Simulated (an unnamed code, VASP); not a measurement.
# Re in VASP and in the unnamed code

```
Re
1.0
     2.75279    0.00000    0.00000
    -1.37639    2.38398    0.00000
     0.00000    0.00000    8.87566
Re
4
Direct
  0.00000 0.00000 0.00000
  0.33333 0.66667 0.25000
  0.00000 0.00000 0.50000
  0.66667 0.33333 0.75000
```

Alike in both runs: functional PBEsol; k mesh 9 × 9 × 2; occupations gaussian, width 0.1 eV; no spin polarisation.

The unnamed code relaxed the structure, and its values are those at the end. VASP's run is a single point on that final structure, the one shown.

```csv
,VASP,unnamed code
version,VASP 6.6.1,unnamed code
potentials or method,"VASP PAW PBE potentials, release 64 (Re)","scalar-relativistic, plane waves, PAW"
plane-wave cutoff (eV),520,420
valence electrons in the cell,28,60
```

|  | VASP | unnamed code | unnamed code less VASP |
| --- | --- | --- | --- |
| gap on the k mesh at the Fermi level (eV) | none | none | - |
| pressure (GPa) | 0.0 | 0.0 | -0.02 |

VASP's potentials were made for PBE, not for PBEsol. A gap of «none» marks a metal or a gap that the smearing closes. VASP's potentials hold 28 valence electrons a cell and the unnamed code's 60, so a difference there can come from the potentials and not from the codes.

Spin-orbit coupling is off throughout.
